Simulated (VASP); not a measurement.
# Hf3ZrTe8 in VASP: further runs

Runs on Hf3ZrTe8. Level: PBE. Tasks: single point.

Everything below comes from runs of VASP 6.6.1. Logs are shortened: lines on timing, memory, paths and dates and some standing lists are left out, and cuts for length are marked.

## (1) The cell of the first run

Symmetry: P-3m1, No. 164, trigonal system. The conventional cell has a = 7.949 Å, b = 7.949 Å, c = 7.169 Å, α = 90.00°, β = 90.00°, γ = 120.00°. Zr (site symmetry -3m) has 6 Te at 2.92 Å within 3.8 Å. Hf (site symmetry 2/m) has 6 Te at 2.90 Å within 3.8 Å. Te (site symmetry m) has 2 Hf at 2.90 Å and 1 Zr at 2.92 Å within 3.8 Å. Te (site symmetry 3m) has 3 Hf at 2.90 Å within 3.8 Å.

## (2) Single point, PBE

File INCAR:

```
SYSTEM = Hf3ZrTe8
PREC = Accurate ; ENCUT = 520
EDIFF = 1E-6 ; ISMEAR = 0
SIGMA = 0.2 ; LREAL = .FALSE.
LASPH = .TRUE. ; NELM = 60
ALGO = Normal ; ISIF = 2
LWAVE = .FALSE. ; LCHARG = .FALSE.
GGA = PE ; NBANDS = 57
```

File KPOINTS:

```
Automatic mesh
0
G
  4 3 3
  0 0 0
```

File POSCAR:

```
Hf3ZrTe8
1.0
    0.0000000000      0.0000000000      7.1690620000
    7.9490396908      0.0000000289      0.0000000000
   -3.9745198704      6.8840702935      0.0000000000
Zr Hf Te
1 3 8
Direct
    0.0000000000      0.0000000000      0.0000000000
    0.0000000000      0.0000000000      0.5000000000
    0.0000000000      0.5000000000      0.0000000000
    0.0000000000      0.5000000000      0.5000000000
    0.7514940000      0.3354200000      0.1677100000
    0.7526030000      0.3333333333      0.6666666667
    0.7514940000      0.8322900000      0.1677100000
    0.7514940000      0.8322900000      0.6645800000
    0.2485060000      0.1677100000      0.3354200000
    0.2485060000      0.1677100000      0.8322900000
    0.2473970000      0.6666666667      0.3333333333
    0.2485060000      0.6645800000      0.8322900000
```

Potentials or basis: VASP PAW PBE potentials, release 64 (Zr_sv, Hf_pv, Te).

On the command line:

```bash
cat potpaw_PBE.64/Zr_sv/POTCAR potpaw_PBE.64/Hf_pv/POTCAR potpaw_PBE.64/Te/POTCAR > POTCAR
mpirun -np 1 vasp_std > vasp.out
```

OUTCAR:

```text
SYSTEM = Hf3ZrTe8
   PREC = Accurate
   ENCUT = 520
   EDIFF = 1E-6
   ISMEAR = 0
   LREAL = .FALSE.
   LASPH = .TRUE.
   NELM = 60
   ISIF = 2
   GGA = PE

 ion  position               nearest neighbor table
   1  0.000  0.000  0.000-   7 2.92  10 2.92   5 2.92  12 2.92   8 2.92   9 2.92
   2  0.000  0.000  0.500-   8 2.90   9 2.90   7 2.90  10 2.90   6 2.90  11 2.90
   3  0.000  0.500  0.000-   5 2.90  12 2.90  10 2.90   7 2.90  11 2.90   6 2.90
   4  0.000  0.500  0.500-   8 2.90   9 2.90   5 2.90  12 2.90  11 2.90   6 2.90
   5  0.751  0.335  0.168-   3 2.90   4 2.90   1 2.92
   6  0.753  0.333  0.667-   2 2.90   3 2.90   4 2.90
   7  0.751  0.832  0.168-   3 2.90   2 2.90   1 2.92
   8  0.751  0.832  0.665-   2 2.90   4 2.90   1 2.92
   9  0.249  0.168  0.335-   2 2.90   4 2.90   1 2.92
  10  0.249  0.168  0.832-   3 2.90   2 2.90   1 2.92
  11  0.247  0.667  0.333-   2 2.90   3 2.90   4 2.90
  12  0.249  0.665  0.832-   3 2.90   4 2.90   1 2.92

  LATTYP: Found a hexagonal cell.
 ALAT       =     7.9490396908
 C/A-ratio  =     0.9018777461

  Lattice vectors:

 A1 = (   7.9490396908,   0.0000000289,   0.0000000000)
 A2 = (  -3.9745198704,   6.8840702935,   0.0000000000)
 A3 = (   0.0000000000,   0.0000000000,   7.1690620000)

Analysis of symmetry for initial positions (statically):
=====================================================================
 Subroutine PRICEL returns:
 Original cell was already a primitive cell.

 Routine SETGRP: Setting up the symmetry group for a
 hexagonal supercell.

 Subroutine GETGRP returns: Found 12 space group operations
 (whereof 12 operations were pure point group operations)
 out of a pool of 24 trial point group operations.

The static configuration has the point symmetry D_3d.

Analysis of symmetry for dynamics (positions and initial velocities):
=====================================================================
 Subroutine PRICEL returns:
 Original cell was already a primitive cell.

 Routine SETGRP: Setting up the symmetry group for a
 hexagonal supercell.

 Subroutine GETGRP returns: Found 12 space group operations
 (whereof 12 operations were pure point group operations)
 out of a pool of 24 trial point group operations.

The dynamic configuration has the point symmetry D_3d.

 Subroutine INISYM returns: Found 12 space group operations
 (whereof 12 operations are pure point group operations),
 and found     1 'primitive' translations

----------------------------------------------------------------------------------------

                                     Primitive cell

  volume of cell :     392.3036

  direct lattice vectors                    reciprocal lattice vectors
     0.000000000  0.000000000  7.169062000     0.000000000  0.000000000  0.139488262
     7.949039691  0.000000029  0.000000000     0.125801359  0.072631449  0.000000000
    -3.974519870  6.884070293  0.000000000    -0.000000001  0.145262898  0.000000000

  length of vectors
     7.169062000  7.949039691  7.949039691     0.139488262  0.145262898  0.145262898

  position of ions in fractional coordinates (direct lattice)
     0.000000000  0.000000000  0.000000000
     0.000000000  0.000000000  0.500000000
     0.000000000  0.500000000  0.000000000
     0.000000000  0.500000000  0.500000000
     0.751494000  0.335420000  0.167710000
     0.752603000  0.333333333  0.666666667
     0.751494000  0.832290000  0.167710000
     0.751494000  0.832290000  0.664580000
     0.248506000  0.167710000  0.335420000
     0.248506000  0.167710000  0.832290000
     0.247397000  0.666666667  0.333333333
     0.248506000  0.664580000  0.832290000

  ion indices of the primitive-cell ions
   primitive index   ion index
                 1           1
                 2           2
                 3           3
                 4           4
                 5           5
                 6           6
                 7           7
                 8           8
                 9           9
                10          10
                11          11
                12          12

----------------------------------------------------------------------------------------

 KPOINTS: Automatic mesh

Automatic generation of k-mesh.
 Grid dimensions read from file:
 generate k-points for:    4    3    3

 Generating k-lattice:

  Cartesian coordinates                     Fractional coordinates (reciprocal lattice)
     0.000000000  0.000000000  0.034872066     0.250000000  0.000000000  0.000000000
     0.041933786  0.024210483  0.000000000     0.000000000  0.333333333  0.000000000
    -0.000000000  0.048420966  0.000000000     0.000000000  0.000000000  0.333333333

  Length of vectors
     0.034872066  0.048420966  0.048420966

  Shift w.r.t. Gamma in fractional coordinates (k-lattice)
     0.000000000  0.000000000  0.000000000

 Subroutine IBZKPT returns following result:
 ===========================================

 Found     10 irreducible k-points:

 Following reciprocal coordinates:
            Coordinates               Weight
  0.000000  0.000000  0.000000      1.000000
  0.250000  0.000000  0.000000      2.000000
  0.500000  0.000000  0.000000      1.000000
  0.000000  0.333333  0.000000      6.000000
  0.250000  0.333333  0.000000      6.000000
  0.250000  0.000000  0.333333      6.000000
  0.500000  0.333333  0.000000      6.000000
  0.000000  0.333333  0.333333      2.000000
  0.250000  0.333333  0.333333      4.000000
  0.500000  0.333333  0.333333      2.000000
   k-points           NKPTS =     10   k-points in BZ     NKDIM =     10   number of bands    NBANDS=     57
   number of dos      NEDOS =    301   number of ions     NIONS =     12
   total plane-waves  NPLWV = 194400
   dimension x,y,z NGX =    54 NGY =   60 NGZ =   60
   dimension x,y,z NGXF=   108 NGYF=  120 NGZF=  120
   ions per type =               1   3   8
   NGX,Y,Z   is equivalent  to a cutoff of  12.52, 12.55, 12.55 a.u.
   NGXF,Y,Z  is equivalent  to a cutoff of  25.04, 25.10, 25.10 a.u.
 SYSTEM =  Hf3ZrTe8
   PREC   = accura    normal or accurate (medium, high low for compatibility)
   ISTART =      0    job   : 0-new  1-cont  2-samecut
   ICHARG =      2    charge: 1-file 2-atom 10-const
   ISPIN  =      1    spin polarized calculation?
   LNONCOLLINEAR =      F non collinear calculations
   LSORBIT =      F    spin-orbit coupling
   LASPH  =      T    aspherical Exc in radial PAW
   ENCUT  =  520.0 eV  38.22 Ry    6.18 a.u.  13.33 14.78 14.78*2*pi/ulx,y,z
   NELM   =     60;   NELMIN=  2; NELMDL= -5     # of ELM steps
   EDIFF  = 0.1E-05   stopping-criterion for ELM
   LREAL  =      F    real-space projection
   EDIFFG = 0.1E-04   stopping-criterion for IOM
   NSW    =      0    number of steps for IOM
   IBRION =     -1    ionic relax: 0-MD 1-quasi-New 2-CG
   NFREE  =      0    steps in history (QN), initial steepest desc. (CG)
   ISIF   =      2    stress and relaxation
   ISYM   =      2    0-nonsym 1-usesym 2-fastsym
   POTIM  = 0.5000    time-step for ionic-motion
   TEBEG  =    0.0;   TEEND  =   0.0 temperature during run
   PSTRESS=    0.0 pullay stress
   NELECT =      90.0000    total number of electrons
   NUPDOWN=      -1.0000    fix difference up-down
   EMIN   =  10.00;   EMAX   =-10.00  energy-range for DOS
   EFERMI =   0.00;   METHOD = LEGACY
   ISMEAR =     0;   SIGMA  =   0.20  broadening in eV -4-tet -1-fermi 0-gaus
   EFERMI_NEDOS =   21; number of points for ismear=-14 and -15
   IALGO  =     38    algorithm
   IMIX   =      4    mixing-type and parameters
     AMIX     =   0.40;   BMIX     =  1.00
     AMIX_MAG =   1.60;   BMIX_MAG =  1.00
  volume/ion in A,a.u.               =      32.69       220.62
  Fermi-wavevector in a.u.,A,eV,Ry     =   1.002186  1.893857 13.665370  1.004376
  Thomas-Fermi vector in A             =   2.134657
   LORBIT       =      0    0 simple, 1 ext, 2 COOP (PROOUT), +10 PAW based schemes
   GGA     = PE    functional components
   LHFCALC =     F    Hartree Fock is set to
   AEXX    =    0.0000 exact exchange contribution
   IVDW    =     0    specifies the selected vdW correction
   LEPSILON=     F    determine dielectric tensor
   LRPA    =     F    only Hartree local field effects (RPA)
 non-spin polarized calculation
 Gauss-broadening in eV      SIGMA  =   0.20
  energy-cutoff  :      520.00
  volume of cell :      392.30
 maximum number of plane-waves:     10598
 NGX is ok and might be reduce to    54
   NGX = 27   NGY = 29   NGZ = 29

 number of electron      90.0000004 magnetization

 Free energy of the ion-electron system (eV)
  ---------------------------------------------------
  ext. energy  EPLUGINS =         0.00000000
  ---------------------------------------------------
  free energy    TOTEN  =       -73.53366564 eV

  energy without entropy =      -73.46598663  energy(sigma->0) =      -73.49982613

 E-fermi :   4.8657     XC(G=0):  -9.1095

 val. band max:        4.7905028021   @ k =   0.5000   0.0000   0.0000
 cond. band min:       4.8907806924   @ k =   0.2500   0.0000   0.0000
 fundamental gap:      0.1002778903
 Fermi energy:         4.8657094693

 k-point     1 :       0.0000    0.0000    0.0000
  band No.  band energies     occupation
      1     -44.8214      2.00000
      2     -26.7523      2.00000
      3     -26.7264      2.00000
      4     -26.7264      2.00000
      5     -26.6957      2.00000
      6     -26.6924      2.00000
[... 49 lines left out ...]
     56       7.3599      0.00000
     57       7.4262      0.00000

 k-point     2 :       0.2500    0.0000    0.0000
  band No.  band energies     occupation
      1     -44.8214      2.00000
      2     -26.7523      2.00000
      3     -26.7264      2.00000
      4     -26.7264      2.00000
      5     -26.6957      2.00000
      6     -26.6924      2.00000
[... 49 lines left out ...]
     56       7.3637      0.00000
     57       7.4430      0.00000

 k-point     3 :       0.5000    0.0000    0.0000
  band No.  band energies     occupation
      1     -44.8214      2.00000
      2     -26.7523      2.00000
      3     -26.7264      2.00000
      4     -26.7264      2.00000
      5     -26.6957      2.00000
      6     -26.6924      2.00000
[... 354 lines left out ...]
      1     -44.8214      2.00000
      2     -26.7289      2.00000
      3     -26.7289      2.00000
      4     -26.7179      2.00000
      5     -26.7045      2.00000
      6     -26.7045      2.00000
[... 49 lines left out ...]
     56       7.3505      0.00000
     57       7.3505      0.00000

 k-point    10 :       0.5000    0.3333    0.3333
  band No.  band energies     occupation
      1     -44.8214      2.00000
      2     -26.7289      2.00000
      3     -26.7289      2.00000
      4     -26.7179      2.00000
      5     -26.7045      2.00000
      6     -26.7045      2.00000
[... 49 lines left out ...]
     56       7.4609      0.00000
     57       7.4610      0.00000

------------------------ aborting loop because EDIFF is reached ----------------------------------------

  FORCE on cell =-STRESS in cart. coord.  units (eV):
  Direction    XX          YY          ZZ          XY          YZ          ZX
  --------------------------------------------------------------------------------------
  -------------------------------------------------------------------------------------
  Total       -0.5578023     -0.5578023      0.0331451     -0.0000000      0.0000000      0.0000000
  in kB       -2.2780780     -2.2780780      0.1353654     -0.0000000      0.0000000      0.0000000
  external PRESSURE =      -1.4735969 kB  Pullay stress =       0.0000000 kB

 VOLUME and BASIS-vectors are now :
 -----------------------------------------------------------------------------
  energy-cutoff  :      520.00
  volume of cell :      392.30
      direct lattice vectors                 reciprocal lattice vectors
     0.000000000  0.000000000  7.169062000     0.000000000  0.000000000  0.139488262
     7.949039691  0.000000029  0.000000000     0.125801359  0.072631449  0.000000000
    -3.974519870  6.884070293  0.000000000    -0.000000001  0.145262898  0.000000000

 POSITION                                       TOTAL-FORCE (eV/Angst)
 -----------------------------------------------------------------------------------
      0.00000      0.00000      0.00000         0.000000      0.000000     -0.000000
     -1.98726      3.44204      0.00000         0.000000      0.000000     -0.000000
      3.97452      0.00000      0.00000         0.000000      0.000000     -0.000000
      1.98726      3.44204      0.00000         0.000000      0.000000     -0.000000
      1.99970      1.15453      5.38751         0.018961      0.010947      0.000379
     -0.00000      4.58938      5.39546         0.000000      0.000000      0.014523
      5.94934      1.15453      5.38751        -0.018961      0.010947      0.000379
      3.97452      4.57502      5.38751         0.000000     -0.021895      0.000379
     -0.00000      2.30905      1.78155        -0.000000      0.021895     -0.000379
     -1.97482      5.72954      1.78155         0.018961     -0.010947     -0.000379
      3.97452      2.29469      1.77360         0.000000     -0.000000     -0.014523
      1.97482      5.72954      1.78155        -0.018961     -0.010947     -0.000379
 -----------------------------------------------------------------------------------
    total drift:                                0.000000     -0.000000     -0.000000

  FREE ENERGIE OF THE ION-ELECTRON SYSTEM (eV)
  ---------------------------------------------------
  free  energy   TOTEN  =       -73.5336656419 eV

  energy  without entropy=      -73.4659866256  energy(sigma->0) =      -73.49982613
```

It took 6.6 min on 1 thread of Intel Xeon Platinum 8259CL at 2.50GHz (Skylake/Cascade Lake), shared host; peak memory 0.57 GiB.

Results:

```yaml
Free_energy: -73.5337 eV
Pressure: -0.1 GPa
Largest_force: 0.022 eV/Å
Band_gap_on_the_k_mesh: zero (band 45 reaches 4.95 eV, above the bottom of band 46 at 4.79 eV)
```

Forces on the atoms (eV/Å):
```
Zr   0.000  0.000  0.000
Hf   0.000  0.000  0.000
Hf   0.000  0.000  0.000
Hf   0.000  0.000  0.000
Te   0.019  0.011  0.000
Te   0.000  0.000  0.015
Te  -0.019  0.011  0.000
Te   0.000 -0.022  0.000
Te   0.000  0.022  0.000
Te   0.019 -0.011  0.000
Te   0.000  0.000 -0.015
Te  -0.019 -0.011  0.000
```

Stress tensor (GPa, compression positive):
```
-0.23  0.00  0.00
 0.00 -0.23  0.00
 0.00  0.00  0.01
```

Caveat: spin-orbit coupling is left out, which moves the levels of the heavy elements; this functional lacks dispersion, which binds the layers, so the pressure and a relaxed spacing across them are unreliable.

## (3) Single point, PBE

File INCAR:

```
PREC     = Accurate       # precision mode
ENCUT    = 520            # plane-wave cutoff, eV
EDIFF    = 1E-7           # SCF threshold, eV
ISMEAR   = 0              # smearing method
SIGMA    = 0.2            # smearing width, eV
LREAL    = False          # projectors in reciprocal space
LASPH    = True           # aspherical terms in the spheres
NELM     = 60             # most SCF steps
ALGO     = Normal         # electronic algorithm
ISIF     = 2              # what is computed and relaxed
LWAVE    = False          # write WAVECAR
LCHARG   = True           # write CHGCAR
GGA      = PE             # functional
LELF     = True           # ELF
LVHAR    = True         
NBANDS   = 57             # bands
```

File KPOINTS:

```
Automatic mesh
0
Gamma
  4 3 3
```

File POSCAR:

```
Hf3ZrTe8
1.0
   -0.0107191832     -0.0050335301      7.2027281271
    7.9367140458      0.0007922370     -0.0119726171
   -3.9677613027      6.8738653482      0.0015257088
Zr Hf Te
1 3 8
Direct
    0.0001469856     -0.0000936091     -0.0000594106
    0.0000735518      0.0000832578      0.4999573055
   -0.0000574879      0.5000329717      0.0001805562
   -0.0000332875      0.4999812033      0.4999572647
    0.7521745707      0.3342860861      0.1673233558
    0.7533330113      0.3324309188      0.6663452894
    0.7521539949      0.8313699064      0.1675120987
    0.7521952200      0.8313522438      0.6643300698
    0.2478029912      0.1687517913      0.3357369922
    0.2476746009      0.1686682374      0.8327033703
    0.2467714652      0.6677565369      0.3335852842
    0.2477643842      0.6653804555      0.8324278238
```

Potentials or basis: VASP PAW PBE potentials, release 64 (Zr_sv, Hf_pv, Te).

On the command line:

```bash
cat potpaw_PBE.64/Zr_sv/POTCAR potpaw_PBE.64/Hf_pv/POTCAR potpaw_PBE.64/Te/POTCAR > POTCAR
mpirun -np 1 vasp_std > vasp.out
```

It took 14 min on 1 thread of Intel Xeon Platinum 8259CL at 2.50GHz (Skylake/Cascade Lake), shared host; peak memory 0.68 GiB.

It converged, with:

- Free energy: -73.5349 eV
- Pressure: -0.1 GPa
- Largest force: 0.029 eV/Å
- Band gap on the k mesh: zero (band 45 reaches 4.93 eV, above the bottom of band 46 at 4.77 eV)

Forces in eV/Å, atoms in the order of the input:
```
Zr  -0.001 -0.002 -0.007
Hf  -0.004  0.001 -0.006
Hf   0.003 -0.002 -0.001
Hf   0.003  0.002 -0.001
Te   0.026  0.011  0.005
Te   0.004  0.000  0.019
Te  -0.014  0.008  0.007
Te   0.006 -0.023  0.008
Te  -0.007  0.023 -0.002
Te   0.017 -0.012  0.002
Te  -0.010  0.002 -0.021
Te  -0.023 -0.007 -0.004
```

Levels at points of the mesh, in eV from the Fermi level:
```
           k point  band 42  band 43  band 44  band 45  band 46  band 47  band 48  band 49
(0.00, 0.00, 0.00)    -1.07    -0.34     0.09     0.09     0.16     0.44     0.44     0.78
(0.50, 0.00, 0.00)    -0.86    -0.86    -0.10    -0.10    -0.08     0.33     0.33     0.90
```

Caveat: spin-orbit coupling is left out, which moves the levels of the heavy elements.
